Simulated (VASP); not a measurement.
# O2 in VASP: single point with PBE

Aim: the single point of O2 with PBE.

Everything below comes from runs of VASP 6.6.1. Logs are shortened: lines on timing, memory, paths and dates and some standing lists are left out, and cuts for length are marked.

## (1) The cell of the first run

The cell holds a molecule in a box, 2 atoms: a = 10.000 Å, b = 10.500 Å, c = 11.000 Å, α = 90.00°, β = 90.00°, γ = 90.00°.

## (2) Single point, PBE, collinear spin, ferromagnetic start

Input file INCAR:

```
SYSTEM = O
PREC = Accurate
ENCUT = 520
EDIFF = 1E-6
ISMEAR = 0
SIGMA = 0.01
LREAL = .FALSE.
LASPH = .TRUE.
NELM = 200
ALGO = Normal
ISIF = 2
LWAVE = .FALSE.
LCHARG = .FALSE.
ISPIN = 2
MAGMOM = 1 1
LORBIT = 11
GGA = PE
NBANDS = 17
GGA_COMPAT = .FALSE.
NELMDL = -8
```

Input file KPOINTS:

```
regular mesh
0
G
  1 1 1
  0 0 0
```

Input file POSCAR:

```
O
1.0
   10.0000000000      0.0000000000      0.0000000000
    0.0000000000     10.5000000000      0.0000000000
    0.0000000000      0.0000000000     11.0000000000
O
2
Direct
    0.5000000000      0.5000000000      0.4446315902
    0.5000000000      0.5000000000      0.5553684098
```

Potentials or basis: VASP PAW PBE potentials, release 64 (O).

On the command line:

```bash
$ cat potpaw_PBE.64/O/POTCAR > POTCAR
$ mpirun -np 1 vasp_gam > vasp.out
```

OUTCAR:

```text
SYSTEM = O
   PREC = Accurate
   ENCUT = 520
   EDIFF = 1E-6
   ISMEAR = 0
   LREAL = .FALSE.
   LASPH = .TRUE.
   NELM = 200
   ISIF = 2
   ISPIN = 2
   LORBIT = 11
   GGA = PE
   NELMDL = -8

 ion  position               nearest neighbor table
   1  0.500  0.500  0.445-   2 1.22
   2  0.500  0.500  0.555-   1 1.22

  LATTYP: Found a simple orthorhombic cell.
 ALAT       =    10.0000000000
 B/A-ratio  =     1.0500000000
 C/A-ratio  =     1.1000000000

  Lattice vectors:

 A1 = (  10.0000000000,   0.0000000000,   0.0000000000)
 A2 = (   0.0000000000,  10.5000000000,   0.0000000000)
 A3 = (   0.0000000000,   0.0000000000,  11.0000000000)

Analysis of symmetry for initial positions (statically):
=====================================================================
 Subroutine PRICEL returns:
 Original cell was already a primitive cell.

 Routine SETGRP: Setting up the symmetry group for a
 simple orthorhombic supercell.

 Subroutine GETGRP returns: Found  8 space group operations
 (whereof  8 operations were pure point group operations)
 out of a pool of  8 trial point group operations.

The static configuration has the point symmetry D_2h.

Analysis of symmetry for dynamics (positions and initial velocities):
=====================================================================
 Subroutine PRICEL returns:
 Original cell was already a primitive cell.

 Routine SETGRP: Setting up the symmetry group for a
 simple orthorhombic supercell.

 Subroutine GETGRP returns: Found  8 space group operations
 (whereof  8 operations were pure point group operations)
 out of a pool of  8 trial point group operations.

The dynamic configuration has the point symmetry D_2h.

Analysis of structural, dynamic, and magnetic symmetry:
=====================================================================
 Subroutine PRICEL returns:
 Original cell was already a primitive cell.

 Routine SETGRP: Setting up the symmetry group for a
 simple orthorhombic supercell.

 Subroutine GETGRP returns: Found  8 space group operations
 (whereof  8 operations were pure point group operations)
 out of a pool of  8 trial point group operations.

The overall configuration has the point symmetry D_2h.

 Subroutine INISYM returns: Found  8 space group operations
 (whereof  8 operations are pure point group operations),
 and found     1 'primitive' translations

[... 87 lines left out ...]
   IALGO  =     38    algorithm
   IMIX   =      4    mixing-type and parameters
     AMIX     =   0.40;   BMIX     =  1.00
     AMIX_MAG =   1.60;   BMIX_MAG =  1.00
  volume/ion in A,a.u.               =     577.50      3897.16
  Fermi-wavevector in a.u.,A,eV,Ry     =   0.357225  0.675056  1.736231  0.127609
  Thomas-Fermi vector in A             =   1.274455
   LORBIT       =     11    0 simple, 1 ext, 2 COOP (PROOUT), +10 PAW based schemes
   GGA     = PE    functional components
   LHFCALC =     F    Hartree Fock is set to
   AEXX    =    0.0000 exact exchange contribution
   IVDW    =     0    specifies the selected vdW correction
   LEPSILON=     F    determine dielectric tensor
   LRPA    =     F    only Hartree local field effects (RPA)
 spin polarized calculation
 Gauss-broadening in eV      SIGMA  =   0.01
  energy-cutoff  :      520.00
  volume of cell :     1155.00
 maximum number of plane-waves:     15548
 NGX is ok and might be reduce to    80

 number of electron      11.9999998 magnetization       1.9999998

 Free energy of the ion-electron system (eV)
  ---------------------------------------------------
  ext. energy  EPLUGINS =         0.00000000
  ---------------------------------------------------
  free energy    TOTEN  =        -9.87614327 eV

  energy without entropy =       -9.87614327  energy(sigma->0) =       -9.87614327

 E-fermi :  -6.7132     XC(G=0):  -0.4853

 val. band max:       -6.7933166042   @ k =   0.0000   0.0000   0.0000
 cond. band min:      -4.4857706445   @ k =   0.0000   0.0000   0.0000
 fundamental gap:      2.3075459597
 Fermi energy:        -6.7132373296

 spin component 1

 k-point     1 :       0.0000    0.0000    0.0000
  band No.  band energies     occupation
      1     -32.7583      1.00000
      2     -20.4587      1.00000
      3     -13.3621      1.00000
      4     -13.3556      1.00000
      5     -13.3556      1.00000
      6      -6.7933      1.00000
[... 9 lines left out ...]
     16       2.3166      0.00000
     17       2.3213      0.00000
 Fermi energy:        -6.7132373296

 spin component 2

 k-point     1 :       0.0000    0.0000    0.0000
  band No.  band energies     occupation
      1     -31.5550      1.00000
      2     -18.6637      1.00000
      3     -12.4570      1.00000
      4     -11.4926      1.00000
      5     -11.4926      1.00000
      6      -4.4858      0.00000
[... 9 lines left out ...]
     16       2.3878      0.00000
     17       2.4734      0.00000

------------------------ aborting loop because EDIFF is reached ----------------------------------------

  FORCE on cell =-STRESS in cart. coord.  units (eV):
  Direction    XX          YY          ZZ          XY          YZ          ZX
  --------------------------------------------------------------------------------------
  -------------------------------------------------------------------------------------
  Total       -0.0672453     -0.0696491      1.3259971     -0.0000000      0.0000000      0.0000000
  in kB       -0.0932804     -0.0966149      1.8393787     -0.0000000      0.0000000      0.0000000
  external PRESSURE =       0.5498278 kB  Pullay stress =       0.0000000 kB

 VOLUME and BASIS-vectors are now :
 -----------------------------------------------------------------------------
  energy-cutoff  :      520.00
  volume of cell :     1155.00
      direct lattice vectors                 reciprocal lattice vectors
    10.000000000  0.000000000  0.000000000     0.100000000  0.000000000  0.000000000
     0.000000000 10.500000000  0.000000000     0.000000000  0.095238095  0.000000000
     0.000000000  0.000000000 11.000000000     0.000000000  0.000000000  0.090909091

 POSITION                                       TOTAL-FORCE (eV/Angst)
 -----------------------------------------------------------------------------------
      5.00000      5.25000      4.89095         0.000000      0.000000     -1.150914
      5.00000      5.25000      6.10905         0.000000      0.000000      1.150914
 -----------------------------------------------------------------------------------
    total drift:                                0.000000      0.000000      0.000000

  FREE ENERGIE OF THE ION-ELECTRON SYSTEM (eV)
  ---------------------------------------------------
  free  energy   TOTEN  =        -9.8761432727 eV

  energy  without entropy=       -9.8761432727  energy(sigma->0) =       -9.87614327

 total charge

# of ion       s       p       d       tot
------------------------------------------
    1        1.612   3.298   0.000   4.910
    2        1.612   3.298   0.000   4.910
--------------------------------------------------
tot          3.223   6.597   0.000   9.820

 magnetization (x)

# of ion       s       p       d       tot
------------------------------------------
    1        0.010   0.798   0.000   0.809
    2        0.010   0.798   0.000   0.809
--------------------------------------------------
tot          0.020   1.597   0.000   1.617
```

It took 3.5 min on 1 thread of Intel Xeon 8481C, shared host; peak memory 1.2 GiB.

What came out:

* Free energy: -9.8761 eV
* Largest force: 1.151 eV/Å
* Gap between the frontier levels: 2.31 eV
* Net moment: 2.00 μB per cell
* Site moments: O +0.81 μB
* Valence electrons inside the program's atomic spheres: O 4.91

Forces on the atoms (eV/Å):
```
O    0.000  0.000 -1.151
O    0.000  0.000  1.151
```

Levels at points of the mesh, in eV from the valence-band top:
Spin up:
| k point | band 5 | band 6 | band 7 | band 8 | band 9 | band 10 |
| --- | --- | --- | --- | --- | --- | --- |
| (0.00, 0.00, 0.00) | -6.56 | 0.00 | 0.00 | 6.50 | 7.50 | 7.77 |
Spin down:
```csv
k point,band 2,band 3,band 4,band 5,band 6,band 7,band 8,band 9
"(0.00, 0.00, 0.00)",-11.87,-5.66,-4.70,-4.70,2.31,2.31,6.61,7.72
```

Caveat: the standard files for N, O and F lose accuracy on very short bonds.
